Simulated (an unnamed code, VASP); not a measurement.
**Sr in VASP and in the unnamed code**

```
Sr
1.0
     4.27037    0.00000    0.00000
    -2.13519    3.69825    0.00000
     0.00000    0.00000    7.01742
Sr
2
Direct
  0.33333 0.66667 0.75000
  0.66667 0.33333 0.25000
```

Alike in both runs: task single point; functional PBE; k mesh 12 × 12 × 6; occupations gaussian, width 0.05 eV; no spin polarisation.

|  | VASP | unnamed code |
| --- | --- | --- |
| version | VASP 6.6.1 | unnamed code |
| potentials or method | VASP PAW PBE potentials, release 64 (Sr_sv) | scalar-relativistic, plane waves, PAW |
| plane-wave cutoff (eV) | 520 | 420 |
| valence electrons in the cell | 20 | 20 |

```tsv
	VASP	unnamed code	unnamed code less VASP
pressure (GPa)	0.0	0.0	-0.01
```

With one functional, cell and mesh, what is left measures potentials, basis and numerics.
